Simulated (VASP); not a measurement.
**Al2Cu: single point with r2SCAN**

The system is Al2Cu.

```
CELL_PARAMETERS angstrom
-2.99541 2.99541 2.40612
2.99541 -2.99541 2.40612
2.99541 2.99541 -2.40612
ATOMIC_POSITIONS crystal
Al 0.84054 0.65946 0.50000
Al 0.65946 0.15946 0.81892
Al 0.34054 0.84054 0.18108
Al 0.15946 0.34054 0.50000
Cu 0.25000 0.25000 0.00000
Cu 0.75000 0.75000 0.00000
```

```
Program                : VASP 6.6.1
Task                   : single point
Functional             : r2SCAN
Potentials or basis    : VASP PAW PBE potentials, release 64 (Al, Cu)
Cutoff                 : 520 eV
k mesh                 : 10 × 10 × 10
Occupations            : gaussian, width 0.1 eV
Spin                   : no spin polarisation
Dipole correction      : no
Further INCAR settings : ALGO = Normal; EDIFF = 1e-07; NBANDS = 26
```

```json
{
  "Pressure": "-0.1 GPa",
  "Largest force": "0.005 eV/Å",
  "Band gap on the k mesh": "zero (bands 17 and 18 overlap by 4.75 eV)"
}
```

Forces in eV/Å, atoms in the order of the input:
```
Al  -0.003  0.003  0.000
Al  -0.003 -0.003  0.000
Al   0.003  0.003  0.000
Al   0.003 -0.003  0.000
Cu   0.000  0.000  0.000
Cu   0.000  0.000  0.000
```

Stress tensor (GPa, compression positive):
```
-0.13  0.00  0.00
 0.00 -0.13  0.00
 0.00  0.00 -0.01
```

Levels at points of the mesh, in eV from the Fermi level:
| k point | band 13 | band 14 | band 15 | band 16 | band 17 | band 18 | band 19 | band 20 | band 21 | band 22 |
| --- | --- | --- | --- | --- | --- | --- | --- | --- | --- | --- |
| (0.00, 0.00, 0.00) | -3.25 | -2.12 | -1.53 | -1.40 | -1.40 | -0.97 | -0.03 | 0.03 | 1.74 | 1.74 |
| (0.50, 0.00, 0.00) | -3.32 | -3.32 | -2.78 | -2.78 | 0.24 | 0.24 | 4.36 | 4.36 | 4.61 | 4.61 |
| (0.50, 0.50, 0.00) | -3.14 | -3.03 | -1.68 | -1.47 | -0.78 | -0.74 | 0.86 | 1.41 | 4.91 | 5.00 |
| (0.50, 0.50, 0.50) | -3.58 | -3.44 | -3.44 | -1.96 | 2.83 | 3.09 | 3.09 | 3.53 | 4.75 | 5.17 |

Wall time 8.3 min on 1 thread of Intel(R) Xeon(R) 6975P-C (Granite Rapids), on a shared host, peak memory 0.35 GiB.

Caveat: the PAW data sets were made with another functional, which shifts forces and pressure a little.
